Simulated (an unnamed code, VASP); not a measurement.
## Two plane-wave programs on C

```
CELL_PARAMETERS angstrom
-2.45766 0.00000 0.00000
0.00000 0.00000 -3.52948
0.00000 -4.25679 0.00000
ATOMIC_POSITIONS crystal
C 0.50000 0.00000 0.15257
C 0.00000 0.00000 0.65257
C 0.00000 0.00000 0.34743
C 0.50000 0.00000 0.84743
```

Change from the starting cell: mode 8 frozen in at +0.000 Å and mode 12 at +0.060 Å (largest displacements).

Alike in both runs: task single point; functional PBEsol; dispersion D3(BJ); k mesh 18 × 12 × 10; occupations gaussian, width 0.15 eV; no spin polarisation.

|  | VASP | unnamed code |
| --- | --- | --- |
| version | VASP 6.6.1 | unnamed code |
| potentials or method | VASP PAW PBE potentials, release 64 (C) | scalar-relativistic, plane waves, PAW |
| plane-wave cutoff (eV) | 600 | 520 |
| valence electrons in the cell | 16 | 16 |

|  | VASP | unnamed code | unnamed code less VASP |
| --- | --- | --- | --- |
| gap on the k mesh at the Fermi level (eV) | none | none | - |
| pressure (GPa) | 7.5 | 7.2 | -0.24 |
| traceless stress, the component that is largest in VASP (GPa) | 20.22 | 19.67 | -0.555 |
| rms of the force components (eV/Å) | 4.399 | 4.382 | -0.0177 |

VASP's potentials were made for PBE, not for PBEsol, and the unnamed code warns of the same on its side. Atom by atom the forces differ by 0.018 eV/Å (rms over components). A gap of «none» marks a metal or a gap that the smearing closes.

Cost of the runs:

- unnamed code: 15 s of wall time on 2 threads of an Arm Neoverse N1, started by `dft run input.yaml --threads 2 --pin off --max-ram 4096MiB --backend cpu --events-out ev --progress --plain --runs-dir out`.

Each run was timed once on a shared host, so it is rough. A run may also have computed things that aren't shown. The unnamed code was a development build.
